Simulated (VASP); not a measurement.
# FrCl (Pm-3m) in VASP: notebook

FrCl is run at these levels: PBE; tasks: single point.

Program: VASP 6.6.1. These are calculated values, not measurements. Logs are shortened: lines on timing, memory, paths and dates and some standing lists are left out, and cuts for length are marked.

## 1. The cell of the first run

It takes space group Pm-3m (No. 221, cubic). Conventional cell: a = 4.569 Å, b = 4.569 Å, c = 4.569 Å, α = 90.00°, β = 90.00°, γ = 90.00°. Fr (site symmetry m-3m) has 8 Cl at 3.96 Å and 6 Fr at 4.57 Å within 5.2 Å. Cl (site symmetry m-3m) has 8 Fr at 3.96 Å and 6 Cl at 4.57 Å within 5.2 Å.

## 2. Single point, PBE (47.68 Å³/atom)

INCAR reads:

```
PREC     = Accurate       # precision mode
ENCUT    = 500            # plane-wave cutoff, eV
EDIFF    = 1E-6           # SCF threshold, eV
ISMEAR   = 0              # smearing method
SIGMA    = 0.05           # smearing width, eV
LREAL    = False          # projectors in reciprocal space
LASPH    = True           # aspherical terms in the spheres
NELM     = 120            # most SCF steps
ALGO     = Normal         # electronic algorithm
ISIF     = 2              # what is computed and relaxed
LWAVE    = False          # write WAVECAR
LCHARG   = False          # write CHGCAR
GGA      = PE             # functional
NBANDS   = 15             # bands
GGA_COMPAT= False
```

KPOINTS reads:

```
Automatic mesh
0
Gamma
  4 4 4
```

POSCAR reads:

```
FrCl
1.0
    4.5685310823      0.0000000000      0.0000000000
    0.0000000000      4.5685310823      0.0000000000
    0.0000000000      0.0000000000      4.5685310823
Fr Cl
1 1
Direct
    0.0000000000      0.0000000000      0.0000000000
    0.5000000000      0.5000000000      0.5000000000
```

Potentials or basis: VASP PAW PBE potentials, release 64 (Fr_sv, Cl).

Command:

```bash
cat potpaw_PBE.64/Fr_sv/POTCAR potpaw_PBE.64/Cl/POTCAR > POTCAR
mpirun -np 1 vasp_std > vasp.out
```

OUTCAR:

```text
PREC = Accurate
   ENCUT = 500
   EDIFF = 1E-6
   ISMEAR = 0
   LREAL = False
   LASPH = True
   NELM = 120
   ISIF = 2
   GGA = PE

 ion  position               nearest neighbor table
   1  0.000  0.000  0.000-
   2  0.500  0.500  0.500-

  LATTYP: Found a simple cubic cell.
 ALAT       =     4.5685310823

  Lattice vectors:

 A1 = (   4.5685310823,   0.0000000000,   0.0000000000)
 A2 = (   0.0000000000,   4.5685310823,   0.0000000000)
 A3 = (   0.0000000000,   0.0000000000,   4.5685310823)

Analysis of symmetry for initial positions (statically):
=====================================================================
 Subroutine PRICEL returns:
 Original cell was already a primitive cell.

 Routine SETGRP: Setting up the symmetry group for a
 simple cubic supercell.

 Subroutine GETGRP returns: Found 48 space group operations
 (whereof 48 operations were pure point group operations)
 out of a pool of 48 trial point group operations.

The static configuration has the point symmetry O_h .

Analysis of symmetry for dynamics (positions and initial velocities):
=====================================================================
 Subroutine PRICEL returns:
 Original cell was already a primitive cell.

 Routine SETGRP: Setting up the symmetry group for a
 simple cubic supercell.

 Subroutine GETGRP returns: Found 48 space group operations
 (whereof 48 operations were pure point group operations)
 out of a pool of 48 trial point group operations.

The dynamic configuration has the point symmetry O_h .

 Subroutine INISYM returns: Found 48 space group operations
 (whereof 48 operations are pure point group operations),
 and found     1 'primitive' translations

----------------------------------------------------------------------------------------

                                     Primitive cell

  volume of cell :      95.3520

  direct lattice vectors                    reciprocal lattice vectors
     4.568531082  0.000000000  0.000000000     0.218888737  0.000000000  0.000000000
     0.000000000  4.568531082  0.000000000     0.000000000  0.218888737  0.000000000
     0.000000000  0.000000000  4.568531082     0.000000000  0.000000000  0.218888737

  length of vectors
     4.568531082  4.568531082  4.568531082     0.218888737  0.218888737  0.218888737

  position of ions in fractional coordinates (direct lattice)
     0.000000000  0.000000000  0.000000000
     0.500000000  0.500000000  0.500000000

  ion indices of the primitive-cell ions
   primitive index   ion index
                 1           1
                 2           2

----------------------------------------------------------------------------------------

 KPOINTS: Automatic mesh

Automatic generation of k-mesh.
 Grid dimensions read from file:
 generate k-points for:    4    4    4

 Generating k-lattice:

  Cartesian coordinates                     Fractional coordinates (reciprocal lattice)
     0.054722184  0.000000000  0.000000000     0.250000000  0.000000000  0.000000000
     0.000000000  0.054722184  0.000000000     0.000000000  0.250000000  0.000000000
     0.000000000  0.000000000  0.054722184     0.000000000  0.000000000  0.250000000

  Length of vectors
     0.054722184  0.054722184  0.054722184

  Shift w.r.t. Gamma in fractional coordinates (k-lattice)
     0.000000000  0.000000000  0.000000000

 Subroutine IBZKPT returns following result:
 ===========================================

 Found     10 irreducible k-points:

 Following reciprocal coordinates:
            Coordinates               Weight
  0.000000  0.000000  0.000000      1.000000
  0.250000  0.000000  0.000000      6.000000
  0.500000  0.000000  0.000000      3.000000
  0.250000  0.250000  0.000000     12.000000
  0.500000  0.250000  0.000000     12.000000
  0.500000  0.500000  0.000000      3.000000
  0.250000  0.250000  0.250000      8.000000
  0.500000  0.250000  0.250000     12.000000
  0.500000  0.500000  0.250000      6.000000
  0.500000  0.500000  0.500000      1.000000
   k-points           NKPTS =     10   k-points in BZ     NKDIM =     10   number of bands    NBANDS=     15
   number of dos      NEDOS =    301   number of ions     NIONS =      2
   total plane-waves  NPLWV =  46656
   dimension x,y,z NGX =    36 NGY =   36 NGZ =   36
   dimension x,y,z NGXF=    72 NGYF=   72 NGZF=   72
   ions per type =               1   1
   NGX,Y,Z   is equivalent  to a cutoff of  13.10, 13.10, 13.10 a.u.
   NGXF,Y,Z  is equivalent  to a cutoff of  26.20, 26.20, 26.20 a.u.
 SYSTEM =  unknown system
   PREC   = accura    normal or accurate (medium, high low for compatibility)
   ISTART =      0    job   : 0-new  1-cont  2-samecut
   ICHARG =      2    charge: 1-file 2-atom 10-const
   ISPIN  =      1    spin polarized calculation?
   LNONCOLLINEAR =      F non collinear calculations
   LSORBIT =      F    spin-orbit coupling
   LASPH  =      T    aspherical Exc in radial PAW
   ENCUT  =  500.0 eV  36.75 Ry    6.06 a.u.   8.33  8.33  8.33*2*pi/ulx,y,z
   NELM   =    120;   NELMIN=  2; NELMDL= -5     # of ELM steps
   EDIFF  = 0.1E-05   stopping-criterion for ELM
   LREAL  =      F    real-space projection
   EDIFFG = 0.1E-04   stopping-criterion for IOM
   NSW    =      0    number of steps for IOM
   IBRION =     -1    ionic relax: 0-MD 1-quasi-New 2-CG
   NFREE  =      0    steps in history (QN), initial steepest desc. (CG)
   ISIF   =      2    stress and relaxation
   ISYM   =      2    0-nonsym 1-usesym 2-fastsym
   POTIM  = 0.5000    time-step for ionic-motion
   TEBEG  =    0.0;   TEEND  =   0.0 temperature during run
   PSTRESS=    0.0 pullay stress
   NELECT =      16.0000    total number of electrons
   NUPDOWN=      -1.0000    fix difference up-down
   EMIN   =  10.00;   EMAX   =-10.00  energy-range for DOS
[... 5 lines left out ...]
     AMIX     =   0.40;   BMIX     =  1.00
     AMIX_MAG =   1.60;   BMIX_MAG =  1.00
  volume/ion in A,a.u.               =      47.68       321.73
  Fermi-wavevector in a.u.,A,eV,Ry     =   0.902966  1.706359 11.093487  0.815348
  Thomas-Fermi vector in A             =   2.026234
   LORBIT       =      0    0 simple, 1 ext, 2 COOP (PROOUT), +10 PAW based schemes
   GGA     = PE    functional components
   LHFCALC =     F    Hartree Fock is set to
   AEXX    =    0.0000 exact exchange contribution
   IVDW    =     0    specifies the selected vdW correction
   LEPSILON=     F    determine dielectric tensor
   LRPA    =     F    only Hartree local field effects (RPA)
 non-spin polarized calculation
 Gauss-broadening in eV      SIGMA  =   0.05
  energy-cutoff  :      500.00
  volume of cell :       95.35
 maximum number of plane-waves:      2469
 NGX is ok and might be reduce to    36
   NGX = 17   NGY = 17   NGZ = 17

 number of electron      16.0000003 magnetization

 Free energy of the ion-electron system (eV)
  ---------------------------------------------------
  ext. energy  EPLUGINS =         0.00000000
  ---------------------------------------------------
  free energy    TOTEN  =        -6.17905480 eV

  energy without entropy =       -6.17905480  energy(sigma->0) =       -6.17905480

 E-fermi :  -0.9497     XC(G=0):  -7.1938

 val. band max:       -1.1858847986   @ k =   0.0000   0.0000   0.0000
 cond. band min:       2.5835421364   @ k =   0.0000   0.0000   0.0000
 fundamental gap:      3.7694269349
 Fermi energy:        -0.9496514459

 k-point     1 :       0.0000    0.0000    0.0000
  band No.  band energies     occupation
      1     -23.0210      2.00000
      2     -13.0926      2.00000
      3      -6.5808      2.00000
      4      -6.5808      2.00000
      5      -6.5808      2.00000
      6      -1.1859      2.00000
      7      -1.1859      2.00000
      8      -1.1859      2.00000
      9       2.5835      0.00000
     10       4.3408      0.00000
     11       4.3408      0.00000
     12       8.3815      0.00000
     13       8.3815      0.00000
     14       8.3815      0.00000
     15      11.0858      0.00000

 k-point     2 :       0.2500    0.0000    0.0000
  band No.  band energies     occupation
      1     -23.0114      2.00000
      2     -13.0890      2.00000
      3      -6.8000      2.00000
      4      -6.5438      2.00000
      5      -6.5438      2.00000
      6      -1.6038      2.00000
      7      -1.2359      2.00000
      8      -1.2359      2.00000
      9       3.6257      0.00000
     10       4.6488      0.00000
     11       5.2952      0.00000
     12       7.8667      0.00000
     13       7.8667      0.00000
     14       8.6336      0.00000
     15       8.6484      0.00000

 k-point     3 :       0.5000    0.0000    0.0000
  band No.  band energies     occupation
      1     -23.0018      2.00000
      2     -13.0859      2.00000
      3      -6.9998      2.00000
      4      -6.5058      2.00000
      5      -6.5058      2.00000
      6      -1.9332      2.00000
      7      -1.2882      2.00000
      8      -1.2882      2.00000
      9       4.8310      0.00000
     10       5.1185      0.00000
     11       6.3764      0.00000
     12       7.4100      0.00000
     13       7.5953      0.00000
     14       7.5953      0.00000
     15       9.0536      0.00000
[... 91 lines left out ...]
 k-point     9 :       0.5000    0.5000    0.2500
  band No.  band energies     occupation
      1     -22.9746      2.00000
      2     -13.0290      2.00000
      3      -7.0026      2.00000
      4      -7.0026      2.00000
      5      -6.7088      2.00000
      6      -1.6187      2.00000
      7      -1.6187      2.00000
      8      -1.5098      2.00000
      9       5.3906      0.00000
     10       5.5946      0.00000
     11       6.4180      0.00000
     12       6.4180      0.00000
     13       8.4513      0.00000
     14       8.4513      0.00000
     15      10.1153      0.00000

 k-point    10 :       0.5000    0.5000    0.5000
  band No.  band energies     occupation
      1     -22.9657      2.00000
      2     -13.0143      2.00000
      3      -6.9411      2.00000
      4      -6.9411      2.00000
      5      -6.9411      2.00000
      6      -1.7769      2.00000
      7      -1.7769      2.00000
      8      -1.7769      2.00000
      9       6.3540      0.00000
     10       6.3540      0.00000
     11       6.3540      0.00000
     12       8.1573      0.00000
     13       8.1573      0.00000
     14       8.1573      0.00000
     15      10.3745      0.00000

------------------------ aborting loop because EDIFF is reached ----------------------------------------

  FORCE on cell =-STRESS in cart. coord.  units (eV):
  Direction    XX          YY          ZZ          XY          YZ          ZX
  --------------------------------------------------------------------------------------
  -------------------------------------------------------------------------------------
  Total       -0.9673077     -0.9673077     -0.9673077      0.0000000      0.0000000      0.0000000
  in kB      -16.2534472    -16.2534472    -16.2534472      0.0000000      0.0000000      0.0000000
  external PRESSURE =     -16.2534472 kB  Pullay stress =       0.0000000 kB

 VOLUME and BASIS-vectors are now :
 -----------------------------------------------------------------------------
  energy-cutoff  :      500.00
  volume of cell :       95.35
      direct lattice vectors                 reciprocal lattice vectors
     4.568531082  0.000000000  0.000000000     0.218888737  0.000000000  0.000000000
     0.000000000  4.568531082  0.000000000     0.000000000  0.218888737  0.000000000
     0.000000000  0.000000000  4.568531082     0.000000000  0.000000000  0.218888737

 POSITION                                       TOTAL-FORCE (eV/Angst)
 -----------------------------------------------------------------------------------
      0.00000      0.00000      0.00000         0.000000      0.000000      0.000000
      2.28427      2.28427      2.28427         0.000000      0.000000      0.000000
 -----------------------------------------------------------------------------------
    total drift:                                0.000000      0.000000      0.000000

  FREE ENERGIE OF THE ION-ELECTRON SYSTEM (eV)
  ---------------------------------------------------
  free  energy   TOTEN  =        -6.1790548026 eV

  energy  without entropy=       -6.1790548026  energy(sigma->0) =       -6.17905480
```

It took 23 s on 1 thread of Intel Xeon 8259CL, shared host; peak memory 0.21 GiB.

What came out:

* Free energy: -6.1791 eV
* Pressure: -1.6 GPa
* Band gap on the k mesh: 3.77 eV

Levels at points of the mesh, in eV from the valence-band top:
```tsv
k point	band 4	band 5	band 6	band 7	band 8	band 9	band 10	band 11	band 12	band 13
(0.00, 0.00, 0.00)	-5.39	-5.39	0.00	0.00	0.00	3.77	5.53	5.53	9.57	9.57
(0.50, 0.00, 0.00)	-5.32	-5.32	-0.75	-0.10	-0.10	6.02	6.30	7.56	8.60	8.78
(0.50, 0.50, 0.00)	-5.88	-5.27	-0.28	-0.28	-0.01	5.41	5.76	7.79	7.79	9.84
(0.50, 0.50, 0.50)	-5.76	-5.76	-0.59	-0.59	-0.59	7.54	7.54	7.54	9.34	9.34
```

Caveat: spin-orbit coupling is left out, which moves the levels of the heavy elements.

## 3. Single point, PBE

This run uses another cell than the first one, of 50.80 Å³/atom.

INCAR reads:

```
  PREC = Accurate
  ENCUT = 500
  EDIFF = 1E-6
  ISMEAR = 0
  SIGMA = 0.05
  LREAL = F
  LASPH = T
  NELM = 120
  ALGO = Normal
  ISIF = 2
  LWAVE = F
  LCHARG = T
  GGA = PE
  LELF = T
  LVHAR = T
  NBANDS = 15
  GGA_COMPAT = F
```

KPOINTS is that of step 2.

POSCAR reads:

```
FrCl
1.0
    4.6662914892      0.0000000000      0.0000000000
    0.0000000000      4.6662914892      0.0000000000
    0.0000000000      0.0000000000      4.6662914892
Fr Cl
1 1
Direct
    0.0000000000      0.0000000000      0.0000000000
    0.5000000000      0.5000000000      0.5000000000
```

Potentials or basis: VASP PAW PBE potentials, release 64 (Fr_sv, Cl).

Command:

```bash
cat potpaw_PBE.64/Fr_sv/POTCAR potpaw_PBE.64/Cl/POTCAR > POTCAR
mpirun -np 1 vasp_std > vasp.out
```

Wall time 26 s (1 thread of Intel Xeon 8259CL, shared host); peak memory 0.21 GiB.

Results (log left out):

- Free energy: -6.1118 eV
- Pressure: -1.9 GPa
- Band gap on the k mesh: 3.60 eV

Levels at points of the mesh, in eV from the valence-band top:
```
           k point  band 4  band 5  band 6  band 7  band 8  band 9  band 10  band 11  band 12  band 13
(0.00, 0.00, 0.00)   -5.57   -5.57    0.00    0.00    0.00    3.60     5.49     5.49     9.29     9.29
(0.50, 0.00, 0.00)   -5.51   -5.51   -0.66   -0.08   -0.08    5.74     6.20     7.21     8.50     8.50
(0.50, 0.50, 0.00)   -5.97   -5.47   -0.26   -0.26    0.00    5.29     5.66     7.64     7.64     9.40
(0.50, 0.50, 0.50)   -5.88   -5.88   -0.51   -0.51   -0.51    7.30     7.30     7.30     9.00     9.00
```

Caveat: spin-orbit coupling is left out, which moves the levels of the heavy elements.

## 4. Single point, PBE (50.19 Å³/atom)

This run uses another cell than the first one, of 50.19 Å³/atom.

INCAR reads:

```
SYSTEM = FrCl
ALGO     = Normal         ! electronic algorithm
EDIFF    = 1E-6           ! SCF threshold, eV
ENCUT    = 500            ! plane-wave cutoff, eV
GGA      = PE             ! functional
GGA_COMPAT= .False.      
ISIF     = 2              ! what is computed and relaxed
ISMEAR   = 0              ! smearing method
LASPH    = .True.         ! aspherical terms in the spheres
LCHARG   = .True.         ! write CHGCAR
LELF     = .True.         ! ELF
LREAL    = .False.        ! projectors in reciprocal space
LVHAR    = .True.       
LWAVE    = .False.        ! write WAVECAR
NBANDS   = 15             ! bands
NELM     = 120            ! most SCF steps
PREC     = Accurate       ! precision mode
SIGMA    = 0.05           ! smearing width, eV
```

KPOINTS reads:

```
k-points
0
Gamma
  4 4 4
  0 0 0
```

POSCAR reads:

```
FrCl
1.0
    4.6473143418      0.0000000000      0.0000000000
    0.0000000000      4.6473143418      0.0000000000
    0.0000000000      0.0000000000      4.6473143418
Fr Cl
1 1
Direct
    0.0000000000      0.0000000000      0.0000000000
    0.5000000000      0.5000000000      0.5000000000
```

Command:

```bash
cat potpaw_PBE.64/Fr_sv/POTCAR potpaw_PBE.64/Cl/POTCAR > POTCAR
mpirun -np 1 vasp_std > vasp.out
```

It took 26 s on 1 thread of Intel Xeon 8259CL, shared host; peak memory 0.21 GiB.

It converged, with:

* Free energy: -6.1257 eV
* Pressure: -1.8 GPa
* Band gap on the k mesh: 3.63 eV

Levels at points of the mesh, in eV from the valence-band top:
| k point | band 6 | band 7 | band 8 | band 9 | band 10 | band 11 |
| --- | --- | --- | --- | --- | --- | --- |
| (0.00, 0.00, 0.00) | 0.00 | 0.00 | 0.00 | 3.63 | 5.50 | 5.50 |
| (0.50, 0.00, 0.00) | -0.68 | -0.08 | -0.08 | 5.79 | 6.22 | 7.28 |
| (0.50, 0.50, 0.00) | -0.27 | -0.27 | 0.00 | 5.31 | 5.68 | 7.67 |
| (0.50, 0.50, 0.50) | -0.52 | -0.52 | -0.52 | 7.34 | 7.34 | 7.34 |

Caveat: spin-orbit coupling is left out, which moves the levels of the heavy elements.

(Continued in part 2 of 2.)
